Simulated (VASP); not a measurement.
# HfC (Fm-3m) in VASP: elastic constants with PBE

Aim: the elastic constants of HfC with PBE.

Everything below comes from runs of VASP 6.6.1. Logs are shortened: lines on timing, memory, paths and dates and some standing lists are left out, and cuts for length are marked.

### Step 1. The cell of the first run

It takes space group Fm-3m (No. 225, cubic). The conventional cell has a = 4.651 Å, b = 4.651 Å, c = 4.651 Å, α = 90.00°, β = 90.00°, γ = 90.00°. Hf (site symmetry m-3m) has 6 C at 2.33 Å within 3.1 Å. Within 3.1 Å of C (site symmetry m-3m) lie 6 Hf at 2.33 Å.

### Step 2. Elastic constants, PBE

The input, INCAR:

```
ALGO = Normal
EDIFF = 1E-8
ENCUT = 600
GGA = PE
IBRION = 6
ISIF = 3
ISMEAR = -1
LASPH = T
LCHARG = T
LREAL = F
LWAVE = F
NBANDS = 14
NELM = 100
NFREE = 2
NSW = 1
POTIM = 0.015
PREC = Accurate
SIGMA = 0.15
```

The input, KPOINTS:

```
k-points
0
Gamma
  20 20 20
```

The input, POSCAR:

```
HfC
1.0
    0.0000000000      2.3257289066      2.3257289066
    2.3257289066      0.0000000000      2.3257289066
    2.3257289066      2.3257289066      0.0000000000
Hf C
1 1
Direct
    0.5000000000      0.5000000000      0.5000000000
    0.0000000000      0.0000000000      0.0000000000
```

Potentials or basis: VASP PAW PBE potentials, release 64 (Hf_pv, C).

Run with:

```console
cat potpaw_PBE.64/Hf_pv/POTCAR potpaw_PBE.64/C/POTCAR > POTCAR
mpirun -np 1 vasp_std > vasp.out
```

OUTCAR:

```text
EDIFF = 1E-8
   ENCUT = 600
   GGA = PE
   IBRION = 6
   ISIF = 3
   ISMEAR = -1
   LASPH = T
   LREAL = F
   NELM = 100
   NFREE = 2
   NSW = 1
   POTIM = 0.015
   PREC = Accurate

 ion  position               nearest neighbor table
   1  0.500  0.500  0.500-   2 2.33   2 2.33   2 2.33   2 2.33   2 2.33   2 2.33
   2  0.000  0.000  0.000-   1 2.33   1 2.33   1 2.33   1 2.33   1 2.33   1 2.33

  LATTYP: Found a face centered cubic cell.
 ALAT       =     4.6514578132

  Lattice vectors:

 A1 = (   0.0000000000,   2.3257289066,   2.3257289066)
 A2 = (   2.3257289066,   0.0000000000,   2.3257289066)
 A3 = (   2.3257289066,   2.3257289066,   0.0000000000)

Analysis of symmetry for initial positions (statically):
=====================================================================
 Subroutine PRICEL returns:
 Original cell was already a primitive cell.

 Routine SETGRP: Setting up the symmetry group for a
 face centered cubic supercell.

 Subroutine GETGRP returns: Found 48 space group operations
 (whereof 48 operations were pure point group operations)
 out of a pool of 48 trial point group operations.

The static configuration has the point symmetry O_h .

Analysis of symmetry for dynamics (positions and initial velocities):
=====================================================================
 Subroutine PRICEL returns:
 Original cell was already a primitive cell.

 Routine SETGRP: Setting up the symmetry group for a
 face centered cubic supercell.

 Subroutine GETGRP returns: Found 48 space group operations
 (whereof 48 operations were pure point group operations)
 out of a pool of 48 trial point group operations.

The dynamic configuration has the point symmetry O_h .

 Subroutine INISYM returns: Found 48 space group operations
 (whereof 48 operations are pure point group operations),
 and found     1 'primitive' translations

----------------------------------------------------------------------------------------

                                     Primitive cell

  volume of cell :      25.1598

  direct lattice vectors                    reciprocal lattice vectors
     0.000000000  2.325728907  2.325728907    -0.214986363  0.214986363  0.214986363
     2.325728907  0.000000000  2.325728907     0.214986363 -0.214986363  0.214986363
     2.325728907  2.325728907  0.000000000     0.214986363  0.214986363 -0.214986363

  length of vectors
     3.289077362  3.289077362  3.289077362     0.372367304  0.372367304  0.372367304

  position of ions in fractional coordinates (direct lattice)
     0.500000000  0.500000000  0.500000000
     0.000000000  0.000000000  0.000000000

  ion indices of the primitive-cell ions
   primitive index   ion index
                 1           1
                 2           2

----------------------------------------------------------------------------------------

 KPOINTS: k-points

Automatic generation of k-mesh.
 Grid dimensions read from file:
 generate k-points for:   20   20   20

 Generating k-lattice:

  Cartesian coordinates                     Fractional coordinates (reciprocal lattice)
    -0.010749318  0.010749318  0.010749318     0.050000000  0.000000000  0.000000000
[... 110 lines left out ...]

  FORCE on cell =-STRESS in cart. coord.  units (eV):
  Direction    XX          YY          ZZ          XY          YZ          ZX
  --------------------------------------------------------------------------------------
  -------------------------------------------------------------------------------------
  Total       -0.1162546     -0.1162546     -0.1162546      0.0000000     -0.0000000      0.0000000
  in kB       -7.4030989     -7.4030989     -7.4030989      0.0000000     -0.0000000      0.0000000
  external PRESSURE =      -7.4030989 kB  Pullay stress =       0.0000000 kB
[... 89 lines left out ...]
  FREE ENERGIE OF THE ION-ELECTRON SYSTEM (eV)
  ---------------------------------------------------
  free  energy   TOTEN  =       -21.0499733243 eV

  energy  without entropy=      -21.0279095275  energy(sigma->0) =      -21.03894143

[... ionic steps 4 to 14 ...]

--------------------------------------- Ionic step       15  -------------------------------------------

 number of electron      14.0000000 magnetization

------------------------ aborting loop because EDIFF is reached ----------------------------------------
[... 67 lines left out ...]
--------------------------------------- Ionic step       17  -------------------------------------------

 number of electron      14.0000001 magnetization

 Free energy of the ion-electron system (eV)
  ---------------------------------------------------
  ext. energy  EPLUGINS =         0.00000000
  ---------------------------------------------------
  free energy    TOTEN  =       -21.05676295 eV

  energy without entropy =      -21.03457163  energy(sigma->0) =      -21.04566729

 E-fermi :   5.9420     XC(G=0): -12.2807

 val. band max:        5.9413337370   @ k =   0.2000   0.2000   0.0000
 cond. band min:       5.9546471245   @ k =   0.1000   0.0000   0.0000
 fundamental gap:      0.0133133875
 Fermi energy:         5.9420304072

 k-point     1 :       0.0000    0.0000    0.0000
  band No.  band energies     occupation
      1     -23.6290      2.00000
      2     -23.6290      2.00000
      3     -23.6290      2.00000
      4      -6.3612      2.00000
      5       6.9202      0.00294
      6       6.9202      0.00294
      7       6.9349      0.00266
      8       7.3377      0.00018
      9       7.3592      0.00016
     10       7.3592      0.00016
     11       9.3342      0.00000
     12       9.3421      0.00000
     13      12.7593      0.00000
     14      16.9438      0.00000
[... 377 lines left out ...]
      1     -24.1926      2.00000
      2     -23.7054      2.00000
      3     -23.6812      2.00000
      4      -3.6430      2.00000
      5       1.0414      2.00000
      6       3.2615      2.00000
      7       3.4160      2.00000
      8       9.8212      0.00000
      9      10.0725      0.00000
     10      10.8778      0.00000
     11      14.4808      0.00000
     12      15.2912      0.00000
     13      16.3162      0.00000
     14      19.6496      0.00000

 [... further k-points ...]

------------------------ aborting loop because EDIFF is reached ----------------------------------------

  FORCE on cell =-STRESS in cart. coord.  units (eV):
  Direction    XX          YY          ZZ          XY          YZ          ZX
  --------------------------------------------------------------------------------------
  -------------------------------------------------------------------------------------
  Total       -0.1061635     -0.1166366     -0.1166366     -0.0000000      0.0000000      0.0000000
  in kB       -6.7604933     -7.4274263     -7.4274263     -0.0000000      0.0000000      0.0000000
  external PRESSURE =      -7.2051153 kB  Pullay stress =       0.0000000 kB
[... 17 lines left out ...]
  FREE ENERGIE OF THE ION-ELECTRON SYSTEM (eV)
  ---------------------------------------------------
  free  energy   TOTEN  =       -21.0567629473 eV

  energy  without entropy=      -21.0345716340  energy(sigma->0) =      -21.04566729

 INTERNAL STRAIN TENSORS FROM STRAINED CELLS
 ============================================

 INTERNAL STRAIN TENSOR FOR ION    1 for displacements in x,y,z  (eV/Angst):
          X           Y           Z          XY          YZ          ZX
  --------------------------------------------------------------------------------
  x     0.00000     0.00000     0.00000     0.00000     0.00000    -0.00000
  y     0.00000     0.00000     0.00000    -0.00000    -0.00000     0.00000
  z     0.00000    -0.00000    -0.00000     0.00000    -0.00000     0.00000

 INTERNAL STRAIN TENSORS FROM DISPLACED ATOMS
 ============================================

 INTERNAL STRAIN TENSOR FOR ION    1 for displacements in x,y,z  (eV/Angst):
          X           Y           Z          XY          YZ          ZX
  --------------------------------------------------------------------------------
  x     0.00000     0.00000     0.00000     0.00000     0.00000     0.00000
  y     0.00000     0.00000     0.00000     0.00000     0.00000     0.00000
  z     0.00000     0.00000     0.00000     0.00000     0.00000     0.00000

 INTERNAL STRAIN TENSOR FOR ION    2 for displacements in x,y,z  (eV/Angst):
          X           Y           Z          XY          YZ          ZX
  --------------------------------------------------------------------------------
  x     0.00000     0.00000     0.00000     0.00000     0.00000     0.00000
  y     0.00000     0.00000     0.00000     0.00000     0.00000     0.00000
  z     0.00000     0.00000     0.00000     0.00000     0.00000     0.00000

 Eigenvectors and eigenvalues of the dynamical matrix
 ----------------------------------------------------

   1 f  =   12.809823 THz    80.486492 2PiTHz  427.289704 cm-1    52.977148 meV
             X         Y         Z           dx          dy          dz
      2.325729  2.325729  2.325729     0.000000    0.251163    0.000000
      0.000000  0.000000  0.000000     0.000000   -0.967945    0.000000
[... 21 lines left out ...]
   6 f/i=    0.000881 THz     0.005538 2PiTHz    0.029400 cm-1     0.003645 meV
             X         Y         Z           dx          dy          dz
      2.325729  2.325729  2.325729     0.000000    0.000000    0.967945
      0.000000  0.000000  0.000000     0.000000    0.000000    0.251163

--------------------------------------------------------------------------------------------------------

 ELASTIC MODULI CONTR FROM IONIC RELAXATION (kBar)
 Direction    XX          YY          ZZ          XY          YZ          ZX
 --------------------------------------------------------------------------------
 XX           0.0000      0.0000      0.0000      0.0000      0.0000      0.0000
 YY           0.0000      0.0000      0.0000      0.0000      0.0000      0.0000
 ZZ           0.0000      0.0000      0.0000      0.0000      0.0000      0.0000
 XY           0.0000      0.0000      0.0000      0.0000      0.0000      0.0000
 YZ           0.0000      0.0000      0.0000      0.0000      0.0000      0.0000
 ZX           0.0000      0.0000      0.0000      0.0000      0.0000      0.0000
 --------------------------------------------------------------------------------

 TOTAL ELASTIC MODULI (kBar)
 Direction    XX          YY          ZZ          XY          YZ          ZX
 --------------------------------------------------------------------------------
 XX        5051.1647   1038.3280   1038.3280     -0.0000      0.0000     -0.0000
 YY        1038.3280   5051.1647   1038.3280      0.0000      0.0000     -0.0000
 ZZ        1038.3280   1038.3280   5051.1647      0.0000      0.0000     -0.0000
 XY          -0.0000      0.0000      0.0000   1711.6542     -0.0000     -0.0000
 YZ           0.0000      0.0000      0.0000     -0.0000   1711.6542     -0.0000
 ZX          -0.0000     -0.0000     -0.0000     -0.0000     -0.0000   1711.6542
 --------------------------------------------------------------------------------
```

Run time: 1.6 h. Hardware: 1 thread of Intel Xeon Platinum 8259CL at 2.50GHz (Skylake/Cascade Lake), shared host; peak memory 1.5 GiB.

What came out:

| Item | Value |
| --- | --- |
| Elastic constants C11, C12, C44 | 505, 104, 171 GPa |
| Voigt bulk modulus | 238 GPa |
| Highest phonon frequency at Γ | 427 cm⁻¹ |

Phonon frequencies in cm⁻¹ (negative: imaginary):
| q point | frequencies |
| --- | --- |
| (0.000, 0.000, 0.000) | 0 0 0 427 427 427 |

Elastic tensor in Voigt notation (GPa, in the Cartesian axes of the cell as first typed):
```
505 104 104   0   0   0
104 505 104   0   0   0
104 104 505   0   0   0
  0   0   0 171   0   0
  0   0   0   0 171   0
  0   0   0   0   0 171
```

Clamped-ion elastic tensor (GPa):
```
505 104 104   0   0   0
104 505 104   0   0   0
104 104 505   0   0   0
  0   0   0 171   0   0
  0   0   0   0 171   0
  0   0   0   0   0 171
```

Caveat: spin-orbit coupling is left out, which moves the levels of the heavy elements.
